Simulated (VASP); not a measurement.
# CaO (Fm-3m) in VASP: single point with PBE

Aim: the single point of CaO with PBE.

All numbers are computed with VASP 6.6.1; they aren't measurements. Logs are shortened: lines on timing, memory, paths and dates and some standing lists are left out, and cuts for length are marked.

## 1. The cell of the first run

The structure is cubic, space group Fm-3m (No. 225). Conventional cell: a = 4.813 Å, b = 4.813 Å, c = 4.813 Å, α = 90.00°, β = 90.00°, γ = 90.00°. Within 3.2 Å of Ca (site symmetry m-3m) lie 6 O at 2.41 Å. Within 3.2 Å of O (site symmetry m-3m) lie 6 Ca at 2.41 Å.

## 2. Single point, PBE

Contents of INCAR:

```
SYSTEM = CaO
PREC     = Accurate       ! precision mode
ENCUT    = 600            ! plane-wave cutoff, eV
EDIFF    = 1E-6           ! SCF threshold, eV
ISMEAR   = 0              ! smearing method
SIGMA    = 0.01           ! smearing width, eV
LREAL    = .False.        ! projectors in reciprocal space
LASPH    = .True.         ! aspherical terms in the spheres
NELM     = 120            ! most SCF steps
ALGO     = Normal         ! electronic algorithm
ISIF     = 2              ! what is computed and relaxed
LWAVE    = .False.        ! write WAVECAR
LCHARG   = .True.         ! write CHGCAR
GGA      = PE             ! functional
LELF     = .True.         ! ELF
LVHAR    = .True.       
NBANDS   = 15             ! bands
GGA_COMPAT= .False.
```

Contents of KPOINTS:

```
Automatic mesh
0
Gamma
  7 7 7
  0 0 0
```

Contents of POSCAR:

```
CaO
1.0
    0.0000000000      2.4065000000      2.4065000000
    2.4065000000      0.0000000000      2.4065000000
    2.4065000000      2.4065000000      0.0000000000
Ca O
1 1
Direct
    0.0000000000      0.0000000000      0.0000000000
    0.5000000000      0.5000000000      0.5000000000
```

Potentials or basis: VASP PAW PBE potentials, release 64 (Ca_sv, O).

Command:

```sh
$ cat potpaw_PBE.64/Ca_sv/POTCAR potpaw_PBE.64/O/POTCAR > POTCAR
$ mpirun -np 1 vasp_std > vasp.out
```

OUTCAR:

```text
SYSTEM = CaO
   PREC = Accurate
   ENCUT = 600
   EDIFF = 1E-6
   ISMEAR = 0
   LREAL = .False.
   LASPH = .True.
   NELM = 120
   ISIF = 2
   GGA = PE

 ion  position               nearest neighbor table
   1  0.000  0.000  0.000-   2 2.41   2 2.41   2 2.41   2 2.41   2 2.41   2 2.41
   2  0.500  0.500  0.500-   1 2.41   1 2.41   1 2.41   1 2.41   1 2.41   1 2.41

  LATTYP: Found a face centered cubic cell.
 ALAT       =     4.8130000000

  Lattice vectors:

 A1 = (   0.0000000000,   2.4065000000,   2.4065000000)
 A2 = (   2.4065000000,   0.0000000000,   2.4065000000)
 A3 = (   2.4065000000,   2.4065000000,   0.0000000000)

Analysis of symmetry for initial positions (statically):
=====================================================================
 Subroutine PRICEL returns:
 Original cell was already a primitive cell.

 Routine SETGRP: Setting up the symmetry group for a
 face centered cubic supercell.

 Subroutine GETGRP returns: Found 48 space group operations
 (whereof 48 operations were pure point group operations)
 out of a pool of 48 trial point group operations.

The static configuration has the point symmetry O_h .

Analysis of symmetry for dynamics (positions and initial velocities):
=====================================================================
 Subroutine PRICEL returns:
 Original cell was already a primitive cell.

 Routine SETGRP: Setting up the symmetry group for a
 face centered cubic supercell.

 Subroutine GETGRP returns: Found 48 space group operations
 (whereof 48 operations were pure point group operations)
 out of a pool of 48 trial point group operations.

The dynamic configuration has the point symmetry O_h .

 Subroutine INISYM returns: Found 48 space group operations
 (whereof 48 operations are pure point group operations),
 and found     1 'primitive' translations

----------------------------------------------------------------------------------------

                                     Primitive cell

  volume of cell :      27.8732

  direct lattice vectors                    reciprocal lattice vectors
     0.000000000  2.406500000  2.406500000    -0.207770621  0.207770621  0.207770621
     2.406500000  0.000000000  2.406500000     0.207770621 -0.207770621  0.207770621
     2.406500000  2.406500000  0.000000000     0.207770621  0.207770621 -0.207770621

  length of vectors
     3.403304938  3.403304938  3.403304938     0.359869272  0.359869272  0.359869272

  position of ions in fractional coordinates (direct lattice)
     0.000000000  0.000000000  0.000000000
     0.500000000  0.500000000  0.500000000
[... 83 lines left out ...]
   NELECT =      16.0000    total number of electrons
   NUPDOWN=      -1.0000    fix difference up-down
   EMIN   =  10.00;   EMAX   =-10.00  energy-range for DOS
   EFERMI =   0.00;   METHOD = LEGACY
   ISMEAR =     0;   SIGMA  =   0.01  broadening in eV -4-tet -1-fermi 0-gaus
   EFERMI_NEDOS =   21; number of points for ismear=-14 and -15
   IALGO  =     38    algorithm
   IMIX   =      4    mixing-type and parameters
     AMIX     =   0.40;   BMIX     =  1.00
     AMIX_MAG =   1.60;   BMIX_MAG =  1.00
  volume/ion in A,a.u.               =      13.94        94.05
  Fermi-wavevector in a.u.,A,eV,Ry     =   1.360564  2.571093 25.186211  1.851134
  Thomas-Fermi vector in A             =   2.487215
   LORBIT       =      0    0 simple, 1 ext, 2 COOP (PROOUT), +10 PAW based schemes
   GGA     = PE    functional components
   LHFCALC =     F    Hartree Fock is set to
   AEXX    =    0.0000 exact exchange contribution
   IVDW    =     0    specifies the selected vdW correction
   LEPSILON=     F    determine dielectric tensor
   LRPA    =     F    only Hartree local field effects (RPA)
 non-spin polarized calculation
 Gauss-broadening in eV      SIGMA  =   0.01
  energy-cutoff  :      600.00
  volume of cell :       27.87
 maximum number of plane-waves:       950
   NGX = 13   NGY = 13   NGZ = 13

 number of electron      15.9999998 magnetization

 Free energy of the ion-electron system (eV)
  ---------------------------------------------------
  ext. energy  EPLUGINS =         0.00000000
  ---------------------------------------------------
  free energy    TOTEN  =       -12.80506421 eV

  energy without entropy =      -12.80506421  energy(sigma->0) =      -12.80506421

 E-fermi :   2.4723     XC(G=0): -10.4552

 val. band max:        2.3255745434   @ k =   0.0000   0.0000   0.0000
 cond. band min:       6.0562517128   @ k =   0.4286   0.4286   0.0000
 fundamental gap:      3.7306771693
 Fermi energy:         2.4723122042

 k-point     1 :       0.0000    0.0000    0.0000
  band No.  band energies     occupation
      1     -35.3279      2.00000
      2     -16.0950      2.00000
      3     -16.0950      2.00000
      4     -16.0950      2.00000
      5     -13.1990      2.00000
      6       2.3256      2.00000
      7       2.3256      2.00000
      8       2.3256      2.00000
      9       7.0059      0.00000
     10       8.5413      0.00000
     11       8.5413      0.00000
     12       8.5413      0.00000
     13      10.0379      0.00000
     14      10.0379      0.00000
[... 329 lines left out ...]
      2     -16.6574      2.00000
      3     -16.5316      2.00000
      4     -16.3336      2.00000
      5     -12.5411      2.00000
      6       0.8942      2.00000
      7       1.2029      2.00000
      8       1.3754      2.00000
      9       8.2094      0.00000
     10       9.2396      0.00000
     11      10.7863      0.00000
     12      11.6273      0.00000
     13      12.2725      0.00000
     14      16.0158      0.00000
     15      16.0180      0.00000

------------------------ aborting loop because EDIFF is reached ----------------------------------------

  FORCE on cell =-STRESS in cart. coord.  units (eV):
  Direction    XX          YY          ZZ          XY          YZ          ZX
  --------------------------------------------------------------------------------------
  -------------------------------------------------------------------------------------
  Total        0.2876255      0.2876255      0.2876255     -0.0000000     -0.0000000      0.0000000
  in kB       16.5329513     16.5329513     16.5329513     -0.0000000     -0.0000000      0.0000000
  external PRESSURE =      16.5329513 kB  Pullay stress =       0.0000000 kB

 VOLUME and BASIS-vectors are now :
 -----------------------------------------------------------------------------
  energy-cutoff  :      600.00
  volume of cell :       27.87
      direct lattice vectors                 reciprocal lattice vectors
     0.000000000  2.406500000  2.406500000    -0.207770621  0.207770621  0.207770621
     2.406500000  0.000000000  2.406500000     0.207770621 -0.207770621  0.207770621
     2.406500000  2.406500000  0.000000000     0.207770621  0.207770621 -0.207770621

 POSITION                                       TOTAL-FORCE (eV/Angst)
 -----------------------------------------------------------------------------------
      0.00000      0.00000      0.00000         0.000000      0.000000      0.000000
      2.40650      2.40650      2.40650        -0.000000     -0.000000     -0.000000
 -----------------------------------------------------------------------------------
    total drift:                                0.000000      0.000000      0.000000

  FREE ENERGIE OF THE ION-ELECTRON SYSTEM (eV)
  ---------------------------------------------------
  free  energy   TOTEN  =       -12.8050642070 eV

  energy  without entropy=      -12.8050642070  energy(sigma->0) =      -12.80506421
```

OSZICAR:

```text
N       E                     dE             d eps       ncg     rms          rms(c)
DAV:   1     0.134070379040E+03    0.13407E+03   -0.90616E+03   600   0.121E+03
DAV:   2    -0.845346358979E+01   -0.14252E+03   -0.13085E+03   754   0.304E+02
DAV:   3    -0.143449719633E+02   -0.58915E+01   -0.58483E+01   705   0.646E+01
DAV:   4    -0.145134756946E+02   -0.16850E+00   -0.16838E+00   863   0.945E+00
DAV:   5    -0.145150586843E+02   -0.15830E-02   -0.15830E-02   712   0.781E-01    0.856E+00
DAV:   6    -0.128831944035E+02    0.16319E+01   -0.50971E+00   663   0.221E+01    0.360E+00
DAV:   7    -0.128086393133E+02    0.74555E-01   -0.40996E-01   670   0.667E+00    0.180E+00
DAV:   8    -0.128059860194E+02    0.26533E-02   -0.77316E-02   782   0.302E+00    0.428E-01
DAV:   9    -0.128044250898E+02    0.15609E-02   -0.46215E-03   600   0.575E-01    0.111E-01
DAV:  10    -0.128050873215E+02   -0.66223E-03   -0.72562E-04   726   0.243E-01    0.429E-02
DAV:  11    -0.128050642978E+02    0.23024E-04   -0.47575E-05   721   0.826E-02    0.669E-03
DAV:  12    -0.128050642070E+02    0.90869E-07   -0.74136E-06   698   0.243E-02
   1 F= -.12805064E+02 E0= -.12805064E+02  d E =-.151761E-97
```

Run time: 11 s. Hardware: 1 thread of Intel Xeon 8481C, shared host; peak memory 0.16 GiB.

What came out:

* Free energy: -12.8051 eV
* Pressure: 1.7 GPa
* Band gap on the k mesh: 3.73 eV (least direct gap 4.11 eV)

Caveat: an odd mesh through Γ misses points on the zone boundary, where band edges can lie.
